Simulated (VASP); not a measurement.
Here is a VASP 6.6.1 calculation.

Contents of INCAR:

```
SYSTEM = MnSb
  ALGO = Normal
  EDIFF = 1E-6
  ENCUT = 520
  GGA = PS
  ISIF = 2
  ISMEAR = -1
  ISPIN = 2
  LASPH = .TRUE.
  LCHARG = .FALSE.
  LMAXMIX = 4
  LORBIT = 11
  LREAL = .FALSE.
  LWAVE = .FALSE.
  MAGMOM = 4 4 0 0
  NBANDS = 30
  NELM = 150
  PREC = Accurate
  SIGMA = 0.1
```

File KPOINTS:

```
k-points
0
G
  9 9 6
  0 0 0
```

File POSCAR:

```
MnSb
1.0
    4.2839624791      0.0000000000      0.0000000000
   -2.1419812396      3.7100203358      0.0000000000
    0.0000000000      0.0000000000      5.9665790673
Mn Sb
2 2
Direct
    0.0000000000      0.0000000000      0.0000000000
    0.0000000000      0.0000000000      0.5000000000
    0.3333333333      0.6666666667      0.2500000000
    0.6666666667      0.3333333333      0.7500000000
```

Potentials or basis: VASP PAW PBE potentials, release 64 (Mn_pv, Sb).

Command:

```console
$ cat potpaw_PBE.64/Mn_pv/POTCAR potpaw_PBE.64/Sb/POTCAR > POTCAR
$ mpirun -np 1 vasp_std > vasp.out
```

Task: Estimate the net moment.

Result: 7.15 μB per cell.

Task: What does it give for the site moments?

Result: Mn +3.62; Sb -0.14 μB.

Stress tensor (GPa, compression positive):
```
 -9.83   0.00   0.00
  0.00  -9.83   0.00
  0.00   0.00 -10.44
```

Caveat: the cell stands under tension; the PAW data sets were made with another functional, which shifts forces and pressure a little.

Run time: the PBEsol single point behind this (4 atoms in its input) took 88 s of wall time on one MPI rank of Intel Xeon 6975P-C (Granite Rapids). The host was shared, so the time is rough.
